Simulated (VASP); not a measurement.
# AlAs in VASP: relaxation of the atoms with LDA

Aim: the relaxation of the atoms of AlAs with LDA.

Program: VASP 6.6.1. These are calculated values, not measurements. Logs are shortened: lines on timing, memory, paths and dates and some standing lists are left out, and cuts for length are marked.

## Step 1: The cell of the first run

The cell holds a slab with vacuum, 12 atoms: a = 3.980 Å, b = 5.629 Å, c = 24.951 Å, α = 90.00°, β = 90.00°, γ = 90.00°.

## Step 2: Relaxation of the atoms, LDA

File INCAR:

```
PREC = Accurate
ENCUT = 450
EDIFF = 1E-7
ISMEAR = 0
SIGMA = 0.05
LREAL = F
LASPH = T
NELM = 120
ALGO = Normal
ISIF = 2
LWAVE = F
LCHARG = F
LDIPOL = T
IDIPOL = 3
DIPOL = 0.5 0.5 0.500
GGA = CA
IBRION = 2
NSW = 80
EDIFFG = -0.02
GGA_COMPAT = F
NELMIN = 4
NELMDL = -8
KPAR = 4
```

File KPOINTS:

```
regular mesh
0
Gamma
  7 5 1
```

File POSCAR:

```
AlAs
1.0
    3.9803182923      0.0000000000      0.0000000000
    0.0000000000      5.6290201116      0.0000000000
    0.0000000000      0.0000000000     24.9507957308
Al As
6 6
Direct
    0.5000000000      0.5000000000      0.3005916156
    0.0000000000      0.0000000000      0.3803549694
    0.5000000000      0.5000000000      0.4601183231
    0.0000000000      0.0000000000      0.5398816769
    0.5000000000      0.5000000000      0.6196450306
    0.0000000000      0.0000000000      0.6994083844
    0.0000000000      0.7500000000      0.3005916156
    0.5000000000      0.2500000000      0.3803549694
    0.0000000000      0.7500000000      0.4601183231
    0.5000000000      0.2500000000      0.5398816769
    0.0000000000      0.7500000000      0.6196450306
    0.5000000000      0.2500000000      0.6994083844
```

Potentials or basis: VASP PAW LDA potentials, release 64 (Al, As).

On the command line:

```
> cat potpaw_LDA.64/Al/POTCAR potpaw_LDA.64/As/POTCAR > POTCAR
> mpirun -np 4 vasp_std > vasp.out
```

OUTCAR:

```text
PREC = Accurate
   ENCUT = 450
   EDIFF = 1E-7
   ISMEAR = 0
   LREAL = F
   LASPH = T
   NELM = 120
   ISIF = 2
   GGA = CA
   IBRION = 2
   NSW = 80
   EDIFFG = -0.02
   NELMIN = 4
   NELMDL = -8

 ion  position               nearest neighbor table
   1  0.500  0.500  0.301-   7 2.44   7 2.44   8 2.44
   2  0.000  0.000  0.380-   9 2.44   8 2.44   8 2.44   7 2.44
   3  0.500  0.500  0.460-   8 2.44   9 2.44   9 2.44  10 2.44
   4  0.000  0.000  0.540-  11 2.44  10 2.44  10 2.44   9 2.44
   5  0.500  0.500  0.620-  10 2.44  11 2.44  11 2.44  12 2.44
   6  0.000  0.000  0.699-  12 2.44  12 2.44  11 2.44
   7  0.000  0.750  0.301-   1 2.44   1 2.44   2 2.44
   8  0.500  0.250  0.380-   3 2.44   2 2.44   2 2.44   1 2.44
   9  0.000  0.750  0.460-   2 2.44   3 2.44   3 2.44   4 2.44
  10  0.500  0.250  0.540-   5 2.44   4 2.44   4 2.44   3 2.44
  11  0.000  0.750  0.620-   4 2.44   5 2.44   5 2.44   6 2.44
  12  0.500  0.250  0.699-   6 2.44   6 2.44   5 2.44

  LATTYP: Found a simple orthorhombic cell.
 ALAT       =     3.9803182923
 B/A-ratio  =     1.4142135624
 C/A-ratio  =     6.2685428397

  Lattice vectors:

 A1 = (   3.9803182923,   0.0000000000,   0.0000000000)
 A2 = (   0.0000000000,   5.6290201116,   0.0000000000)
 A3 = (   0.0000000000,   0.0000000000,  24.9507957308)

Analysis of symmetry for initial positions (statically):
=====================================================================
 Subroutine PRICEL returns:
 Original cell was already a primitive cell.

 Routine SETGRP: Setting up the symmetry group for a
 simple orthorhombic supercell.

 Subroutine GETGRP returns: Found  4 space group operations
 (whereof  2 operations were pure point group operations)
 out of a pool of  8 trial point group operations.

The static configuration has the point symmetry C_1h.
 The point group associated with its full space group is C_2v.

Analysis of symmetry for dynamics (positions and initial velocities):
=====================================================================
 Subroutine PRICEL returns:
 Original cell was already a primitive cell.

 Routine SETGRP: Setting up the symmetry group for a
 simple orthorhombic supercell.

 Subroutine GETGRP returns: Found  4 space group operations
 (whereof  2 operations were pure point group operations)
 out of a pool of  8 trial point group operations.

The dynamic configuration has the point symmetry C_1h.
 The point group associated with its full space group is C_2v.

 Subroutine INISYM returns: Found  4 space group operations
 (whereof  2 operations are pure point group operations),
 and found     1 'primitive' translations

----------------------------------------------------------------------------------------

                                     Primitive cell

  volume of cell :     559.0299

  direct lattice vectors                    reciprocal lattice vectors
     3.980318292  0.000000000  0.000000000     0.251236189  0.000000000  0.000000000
     0.000000000  5.629020112  0.000000000     0.000000000  0.177650813  0.000000000
     0.000000000  0.000000000 24.950795731     0.000000000  0.000000000  0.040078882

  length of vectors
     3.980318292  5.629020112 24.950795731     0.251236189  0.177650813  0.040078882

  position of ions in fractional coordinates (direct lattice)
     0.500000000  0.500000000  0.300591616
     0.000000000  0.000000000  0.380354969
     0.500000000  0.500000000  0.460118323
     0.000000000  0.000000000  0.539881677
     0.500000000  0.500000000  0.619645031
     0.000000000  0.000000000  0.699408384
     0.000000000  0.750000000  0.300591616
     0.500000000  0.250000000  0.380354969
     0.000000000  0.750000000  0.460118323
     0.500000000  0.250000000  0.539881677
     0.000000000  0.750000000  0.619645031
     0.500000000  0.250000000  0.699408384

  ion indices of the primitive-cell ions
   primitive index   ion index
                 1           1
                 2           2
[... 35 lines left out ...]
 Found     12 irreducible k-points:

 Following reciprocal coordinates:
            Coordinates               Weight
  0.000000  0.000000  0.000000      1.000000
  0.142857  0.000000  0.000000      2.000000
  0.285714  0.000000  0.000000      2.000000
  0.428571  0.000000  0.000000      2.000000
  0.000000  0.200000  0.000000      2.000000
  0.142857  0.200000  0.000000      4.000000
  0.285714  0.200000  0.000000      4.000000
  0.428571  0.200000  0.000000      4.000000
  0.000000  0.400000  0.000000      2.000000
  0.142857  0.400000  0.000000      4.000000
  0.285714  0.400000  0.000000      4.000000
  0.428571  0.400000  0.000000      4.000000
   k-points           NKPTS =     12   k-points in BZ     NKDIM =     12   number of bands    NBANDS=     31
   number of dos      NEDOS =    301   number of ions     NIONS =     12
   total plane-waves  NPLWV = 201600
   dimension x,y,z NGX =    28 NGY =   40 NGZ =  180
   dimension x,y,z NGXF=    56 NGYF=   80 NGZF=  360
   ions per type =               6   6
   NGX,Y,Z   is equivalent  to a cutoff of  11.69, 11.81, 11.99 a.u.
   NGXF,Y,Z  is equivalent  to a cutoff of  23.39, 23.63, 23.99 a.u.
 SYSTEM =  unknown system
   PREC   = accura    normal or accurate (medium, high low for compatibility)
   ISTART =      0    job   : 0-new  1-cont  2-samecut
   ICHARG =      2    charge: 1-file 2-atom 10-const
   ISPIN  =      1    spin polarized calculation?
   LNONCOLLINEAR =      F non collinear calculations
   LSORBIT =      F    spin-orbit coupling
   LASPH  =      T    aspherical Exc in radial PAW
   ENCUT  =  450.0 eV  33.07 Ry    5.75 a.u.   6.88  9.74 43.16*2*pi/ulx,y,z
   NELM   =    120;   NELMIN=  4; NELMDL= -8     # of ELM steps
   EDIFF  = 0.1E-06   stopping-criterion for ELM
   LREAL  =      F    real-space projection
   EDIFFG = -.2E-01   stopping-criterion for IOM
   NSW    =     80    number of steps for IOM
   IBRION =      2    ionic relax: 0-MD 1-quasi-New 2-CG
   NFREE  =      1    steps in history (QN), initial steepest desc. (CG)
   ISIF   =      2    stress and relaxation
   ISYM   =      2    0-nonsym 1-usesym 2-fastsym
   POTIM  = 0.5000    time-step for ionic-motion
   TEBEG  =    0.0;   TEEND  =   0.0 temperature during run
   PSTRESS=    0.0 pullay stress
   NELECT =      48.0000    total number of electrons
   NUPDOWN=      -1.0000    fix difference up-down
   EMIN   =  10.00;   EMAX   =-10.00  energy-range for DOS
   EFERMI =   0.00;   METHOD = LEGACY
   ISMEAR =     0;   SIGMA  =   0.05  broadening in eV -4-tet -1-fermi 0-gaus
   EFERMI_NEDOS =   21; number of points for ismear=-14 and -15
   IALGO  =     38    algorithm
   IMIX   =      4    mixing-type and parameters
     AMIX     =   0.40;   BMIX     =  1.00
     AMIX_MAG =   1.60;   BMIX_MAG =  1.00
  volume/ion in A,a.u.               =      46.59       314.38
  Fermi-wavevector in a.u.,A,eV,Ry     =   0.722232  1.364821  7.097064  0.521619
  Thomas-Fermi vector in A             =   1.812143
   LORBIT       =      0    0 simple, 1 ext, 2 COOP (PROOUT), +10 PAW based schemes
   GGA     = CA    functional components
   LHFCALC =     F    Hartree Fock is set to
   AEXX    =    0.0000 exact exchange contribution
   IVDW    =     0    specifies the selected vdW correction
   LEPSILON=     F    determine dielectric tensor
   LRPA    =     F    only Hartree local field effects (RPA)
 conjugate gradient relaxation of ions
 non-spin polarized calculation
 Gauss-broadening in eV      SIGMA  =   0.05
  energy-cutoff  :      450.00
  volume of cell :      559.03
 maximum number of plane-waves:     12158
 NGX is ok and might be reduce to    28

--------------------------------------- Ionic step        1  -------------------------------------------

 number of electron      47.9999997 magnetization

 Free energy of the ion-electron system (eV)
  ---------------------------------------------------
  ext. energy  EPLUGINS =         0.00000000
  ---------------------------------------------------
  free energy    TOTEN  =       -59.18897118 eV

  energy without entropy =      -59.18897118  energy(sigma->0) =      -59.18897118

------------------------ aborting loop because EDIFF is reached ----------------------------------------

  FORCE on cell =-STRESS in cart. coord.  units (eV):
  Direction    XX          YY          ZZ          XY          YZ          ZX
  --------------------------------------------------------------------------------------
  -------------------------------------------------------------------------------------
  Total       -2.4073173     -2.8646199      0.0999953      0.0000000      0.0000000      0.0000000
  in kB       -6.8993618     -8.2099891      0.2865862      0.0000000      0.0000000      0.0000000
  external PRESSURE =      -4.9409216 kB  Pullay stress =       0.0000000 kB
[... 119 lines left out ...]
  FREE ENERGIE OF THE ION-ELECTRON SYSTEM (eV)
  ---------------------------------------------------
  free  energy   TOTEN  =       -59.9624101505 eV

  energy  without entropy=      -59.9624101505  energy(sigma->0) =      -59.96241015

 dipolmoment           0.000000      0.000000      0.000000 electrons x Angstroem

[... ionic steps 4 to 13 ...]

--------------------------------------- Ionic step       14  -------------------------------------------

 number of electron      48.0000000 magnetization

------------------------ aborting loop because EDIFF is reached ----------------------------------------
[... 87 lines left out ...]
--------------------------------------- Ionic step       16  -------------------------------------------

 number of electron      48.0000001 magnetization

 dipolmoment           0.000000      0.000000     -0.000000 electrons x Angstroem

 Free energy of the ion-electron system (eV)
  ---------------------------------------------------
  ext. energy  EPLUGINS =         0.00000000
  ---------------------------------------------------
  free energy    TOTEN  =       -60.55602267 eV

  energy without entropy =      -60.55602267  energy(sigma->0) =      -60.55602267

 E-fermi :  -0.7122     XC(G=0):  -5.0634

 val. band max:       -0.9733835916   @ k =   0.0000   0.0000   0.0000
 cond. band min:      -0.0256477423   @ k =   0.4286   0.0000   0.0000
 fundamental gap:      0.9477358493
 Fermi energy:        -0.7121623917

 k-point     1 :       0.0000    0.0000    0.0000
  band No.  band energies     occupation
      1     -12.7894      2.00000
      2     -12.3706      2.00000
      3     -11.6716      2.00000
      4     -11.1456      2.00000
      5     -10.8874      2.00000
      6     -10.8750      2.00000
[... 397 lines left out ...]
     30       2.4960      0.00000
     31       3.0161      0.00000

------------------------ aborting loop because EDIFF is reached ----------------------------------------

 vacuum level on the upper side and lower side of the slab       (xc-potential included)        -0.007        -0.007

  FORCE on cell =-STRESS in cart. coord.  units (eV):
  Direction    XX          YY          ZZ          XY          YZ          ZX
  --------------------------------------------------------------------------------------
  -------------------------------------------------------------------------------------
  Total       -2.4232083     -1.3537060     -0.3611558      0.0000000      0.0000000      0.0000000
  in kB       -6.9449052     -3.8797158     -1.0350710      0.0000000      0.0000000      0.0000000
  external PRESSURE =      -3.9532307 kB  Pullay stress =       0.0000000 kB
[... 27 lines left out ...]
  FREE ENERGIE OF THE ION-ELECTRON SYSTEM (eV)
  ---------------------------------------------------
  free  energy   TOTEN  =       -60.5560226701 eV

  energy  without entropy=      -60.5560226701  energy(sigma->0) =      -60.55602267

 reached required accuracy - stopping structural energy minimisation

 vacuum level on the upper side and lower side of the slab         4.524         4.524
```

Run time: 21 min. Hardware: 4 MPI ranks of Oxide Virtual Turin-like, shared host; peak memory 0.44 GiB.

What came out:

```
Free energy                  : -60.5560 eV
Energy gained by relaxing    : 113.9 meV/atom
Ionic steps                  : 16
Largest force after relaxing : 0.019 eV/Å
Band gap on the k mesh       : 0.95 eV (least direct gap 1.48 eV)
```

Forces on the atoms (eV/Å):
```
Al   0.000 -0.005  0.011
Al   0.000  0.011  0.008
Al   0.000  0.001 -0.007
Al   0.000  0.001  0.007
Al   0.000  0.011 -0.008
Al   0.000 -0.005 -0.011
As   0.000 -0.003  0.019
As   0.000 -0.008  0.000
As   0.000  0.004  0.000
As   0.000  0.004  0.000
As   0.000 -0.008  0.000
As   0.000 -0.003 -0.019
```

Step by step:
```tsv
step	energy change (eV)	largest force (eV/Å)	pressure (GPa)
1	0.0000	1.7303	-0.49
2	-0.4135	1.3081	-0.36
3	-0.7734	0.9422	-0.11
4	-1.1097	0.5551	-0.31
5	-1.2700	0.5004	-0.56
6	-1.3119	0.3109	-0.55
7	-1.3119	0.3181	-0.55
8	-1.3357	0.2231	-0.53
9	-1.3486	0.2140	-0.49
10	-1.3628	0.1061	-0.43
11	-1.3633	0.0983	-0.41
12	-1.3658	0.0396	-0.41
13	-1.3658	0.0404	-0.41
14	-1.3665	0.0280	-0.41
15	-1.3667	0.0414	-0.41
16	-1.3671	0.0189	-0.40
```

Final structure:
```cif
data_structure
_symmetry_space_group_name_H-M 'P 1'
_symmetry_Int_Tables_number 1
_cell_length_a 3.9803
_cell_length_b 5.6290
_cell_length_c 24.9508
_cell_angle_alpha 90.000
_cell_angle_beta 90.000
_cell_angle_gamma 90.000
_cell_volume 559.03
loop_
_atom_site_label
_atom_site_type_symbol
_atom_site_fract_x
_atom_site_fract_y
_atom_site_fract_z
_atom_site_occupancy
Al1 Al 0.50000 0.55959 0.31932 1
Al2 Al 0.00000 0.97841 0.37556 1
Al3 Al 0.50000 0.48237 0.46170 1
Al4 Al 0.00000 0.98237 0.53830 1
Al5 Al 0.50000 0.47841 0.62444 1
Al6 Al 0.00000 0.05959 0.68068 1
As1 As 0.00000 0.76393 0.29034 1
As2 As 0.50000 0.23005 0.38110 1
As3 As 0.00000 0.73565 0.45802 1
As4 As 0.50000 0.23565 0.54198 1
As5 As 0.00000 0.73005 0.61890 1
As6 As 0.50000 0.26393 0.70966 1
```

Levels at points of the mesh, in eV from the valence-band top:
| k point | band 20 | band 21 | band 22 | band 23 | band 24 | band 25 | band 26 | band 27 | band 28 | band 29 |
| --- | --- | --- | --- | --- | --- | --- | --- | --- | --- | --- |
| (0.00, 0.00, 0.00) | -0.57 | -0.44 | -0.29 | -0.19 | 0.00 | 1.48 | 1.80 | 2.07 | 2.20 | 2.82 |
